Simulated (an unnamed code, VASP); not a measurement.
## One calculation of Cl, two programs

File INCAR:

```
  ALGO = Normal
  EDIFF = 1E-7
  EDIFFG = -0.01
  ENCUT = 520
  GGA = PE
  IBRION = 2
  ISIF = 2
  ISMEAR = 0
  IVDW = 12
  KPAR = 2
  LASPH = T
  LCHARG = F
  LREAL = F
  LWAVE = F
  NELM = 60
  NSW = 60
  PREC = Accurate
  SIGMA = 0.02
```

The input KPOINTS:

```
k-points
0
Gamma
  8 8 4
```

Contents of POSCAR:

```
Cl
1.0
    3.1450000000     -2.2500000000      0.0000000000
    3.1450000000      2.2500000000      0.0000000000
    0.0000000000      0.0000000000      8.2100000000
Cl
4
Direct
    0.8700000000      0.1300000000      0.1000000000
    0.6300000000      0.3700000000      0.6000000000
    0.1300000000      0.8700000000      0.9000000000
    0.3700000000      0.6300000000      0.4000000000
```

Input for the unnamed code:

```yaml
crystal:
  lattice:
    - [3.145, -2.25, 0.0]
    - [3.145, 2.25, 0.0]
    - [0.0, 0.0, 8.21]
  atoms:
    - { symbol: Cl, position: [0.87, 0.13, 0.1] }
    - { symbol: Cl, position: [0.63, 0.37, 0.6] }
    - { symbol: Cl, position: [0.13, 0.87, 0.9] }
    - { symbol: Cl, position: [0.37, 0.63, 0.4] }
basis:
  ecutwfc: 420
kpoints:
  mp_grid: { grid: [8, 8, 4] }
hamiltonian:
  xc: pbe
  dispersion: d3bj
scf:
  occupations: { method: gaussian, width: 0.02 }
output:
  forces: true
  stress: true
  eigenvalues: true
relax:
  adjacent_minimum: "off"
  f_tol: 0.01
  max_steps: 40
```

Alike in both runs: task relaxation of the atoms; functional PBE; dispersion D3(BJ); k mesh 8 × 8 × 4; occupations gaussian, width 0.02 eV; no spin polarisation.

|  | VASP | unnamed code |
| --- | --- | --- |
| version | VASP 6.6.1 | unnamed code |
| potentials or method | VASP PAW PBE potentials, release 64 (Cl) | scalar-relativistic, plane waves, PAW |
| plane-wave cutoff (eV) | 520 | 420 |
| valence electrons in the cell | 28 | 28 |

```csv
,VASP,unnamed code,unnamed code less VASP
"gap on the k mesh at the Fermi level, each at its own relaxed structure (eV)",2.53,2.41,-0.124
```

The unnamed code's warnings: stress scf threshold loose.

Run times:

- unnamed code: 31 s of wall time on 1 thread of an Arm Neoverse V1, started by `dft run input.yaml --threads 1 --pin off --max-ram 2560MiB --backend cpu --events-out ev --progress --plain --runs-dir out`.

Each time is that of a single run on a host shared with other jobs, which can slow it. The unnamed code's time covers its whole relaxation, of 5 steps. The unnamed code was a development build. These times show the scale of the cost.
